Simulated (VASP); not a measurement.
A run of VASP 6.6.1:

INCAR

```
  PREC = Accurate
  ENCUT = 600
  EDIFF = 1E-7
  ISMEAR = -1
  SIGMA = 0.05
  LREAL = False
  LASPH = True
  NELM = 120
  ALGO = Normal
  ISIF = 3
  LWAVE = False
  LCHARG = False
  GGA = PE
  IBRION = 2
  NSW = 50
  EDIFFG = -0.02
  GGA_COMPAT = False
  NELMIN = 4
```

Contents of KPOINTS:

```
regular mesh
0
Gamma
  16 16 16
```

The input POSCAR:

```
Be
1.0
    0.0000000000      2.1900000000      2.1900000000
    2.1900000000      0.0000000000      2.1900000000
    2.1900000000      2.1900000000      0.0000000000
Be
2
Direct
    0.0000000000      0.0000000000      0.0000000000
    0.2500000000      0.2500000000      0.2500000000
```

Potentials or basis: VASP PAW PBE potentials, release 64 (Be).

Launch:

```console
$ cat potpaw_PBE.64/Be/POTCAR > POTCAR
$ mpirun -np 1 vasp_std > vasp.out
```

Hardware: 1 thread of Intel Xeon 8481C, on a shared host.

Problem. Estimate the wall time of this run.

Solution. Wall time 54 s on 1 thread of Intel Xeon 8481C, with other jobs on the host, peak memory 0.16 GiB. Counts: scf iterations 28, k points 145, ion steps 4.
